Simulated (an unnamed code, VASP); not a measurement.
# One calculation of ZnCd2Se2S, two programs

INCAR

```
PREC     = Accurate       # precision mode
ENCUT    = 600            # plane-wave cutoff, eV
EDIFF    = 1E-6           # SCF threshold, eV
ISMEAR   = 0              # smearing method
SIGMA    = 0.1            # smearing width, eV
LREAL    = F              # projectors in reciprocal space
LASPH    = T              # aspherical terms in the spheres
NELM     = 100            # most SCF steps
ALGO     = Normal         # electronic algorithm
ISIF     = 3              # what is computed and relaxed
LWAVE    = F              # write WAVECAR
LCHARG   = F              # write CHGCAR
GGA      = PE             # functional
IBRION   = 2              # ionic algorithm
NSW      = 90             # ionic steps
EDIFFG   = -0.04          # ionic threshold
```

KPOINTS

```
Automatic mesh
0
Gamma
  4 4 4
```

The input POSCAR:

```
ZnCd2Se2S
1.0
    4.6030806500      0.0000000000      0.0000000000
    0.0000000000      4.6030806500      0.0000000000
    0.0000000000      0.0000000000      5.8533280300
Zn Cd Se S
1 2 2 1
Direct
    0.0000000000      0.0000000000      0.5000000000
    0.5000000000      0.5000000000      0.7211725700
    0.5000000000      0.5000000000      0.2788274300
    0.5000000000      0.0000000000      0.0000000000
    0.0000000000      0.5000000000      0.0000000000
    0.0000000000      0.0000000000      0.0000000000
```

Input for the unnamed code:

```yaml
crystal:
  lattice:
    - [4.60308065, 0.0, 0.0]
    - [0.0, 4.60308065, 0.0]
    - [0.0, 0.0, 5.85332803]
  atoms:
    - { symbol: Zn, position: [0.0, 0.0, 0.5] }
    - { symbol: Cd, position: [0.5, 0.5, 0.72117257] }
    - { symbol: Cd, position: [0.5, 0.5, 0.27882743] }
    - { symbol: Se, position: [0.5, 0.0, 0.0] }
    - { symbol: Se, position: [0.0, 0.5, 0.0] }
    - { symbol: S, position: [0.0, 0.0, 0.0] }
basis:
  ecutwfc: 420
kpoints:
  mp_grid: { grid: [4, 4, 4] }
hamiltonian:
  xc: pbe
scf:
  occupations: { method: gaussian, width: 0.1 }
  lower_state_search: "off"
output:
  forces: true
  stress: true
  eigenvalues: true
relax:
  adjacent_minimum: "off"
  f_tol: 0.04
  max_steps: 70
  cell: { stress_tol: 0.4 }
```

Change from the starting cell: species swapped into the CeSi2Mo2C type (P4/mmm, No. 123).

Alike in both runs: task relaxation of cell and atoms; functional PBE; k mesh 4 × 4 × 4; occupations gaussian, width 0.1 eV; no spin polarisation.

```csv
,VASP,unnamed code
version,VASP 6.6.1,unnamed code
potentials or method,"VASP PAW PBE potentials, release 64 (Zn, Cd, Se, S), cutoff 600 eV","scalar-relativistic, plane waves, PAW"
valence electrons in the cell,54,90
```

|  | VASP | unnamed code | unnamed code less VASP |
| --- | --- | --- | --- |
| gap on the k mesh at the Fermi level, each at its own relaxed structure (eV) | none | none | - |
| relaxed volume (Å³/atom) | 24.91 | 24.69 | -0.216 |
| relaxed length of the cell vector where the two differ most in proportion (Å) | 5.175 | 5.156 | -0.0191 |

A gap of «none» marks a metal or a gap that the smearing closes. VASP's potentials hold 54 valence electrons a cell and the unnamed code's 90, so a difference there can come from the potentials and not from the codes.

Noted on VASP's run: the volume moved by over 15 %.

Cost of the runs:

- unnamed code: 185 s of wall time on 1 thread of an AMD EPYC 7571, started by `dft run input.yaml --threads 1 --pin off --max-ram 2560MiB --backend cpu --events-out ev --progress --plain --runs-dir out`.

Each time is that of a single run on a shared host, so it is rough. The unnamed code's time covers its whole relaxation, of 7 steps. The unnamed code was a development build. These times show the scale of the cost.
